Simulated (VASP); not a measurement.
Runs of VASP 6.6.1 on Ta. The structure is that of space group Im-3m (No. 229), or close to it. The cells are those of the table. 

```tsv
task	level	cell	cutoff (eV)	gap on the mesh (eV)	pressure (GPa)
relaxation of cell and atoms	PBEsol	relaxed from a = 2.860 Å, angles 109.5°, 1 atom	500	none	0.0
single point	r2SCAN+rVV10	a = 2.855 Å, angles 109.5°, 1 atom	550	none	(a)
single point	PBEsol	a = 2.844 Å, angles 109.5°, 1 atom	500	none	0.2
single point	RPBE	a = 2.893 Å, angles 109.5°, 1 atom	500	none	0.0
```

Alike in all rows: potentials or basis VASP PAW PBE potentials, release 64 (Ta_pv); no spin polarisation; k mesh 13 × 13 × 13; smearing fermi-dirac 0.1 eV.

**Question.** Estimate the missing entries.

**Answer.** (a) 1.3.

Caveats: the PAW data sets were made with another functional, which shifts forces and pressure a little; spin-orbit coupling is left out, which moves the levels of the heavy elements.

A k mesh can miss the band edges, and the runs leave out spin-orbit coupling on Ta.

A gap of «none» marks levels without a gap at the run's occupations.

Timing: 4 timed runs behind this took 8 to 33 s of wall time each, on one MPI rank of Intel Xeon (Emerald Rapids) or Intel Xeon 8481C. For example: RPBE single point, 8 s; PBEsol single point, 12 s; PBEsol cell relaxation, 18 s. Launch command: `mpirun -np 1 vasp_std > vasp.out`. This isn't a like-for-like benchmark. The hosts were shared with other jobs.
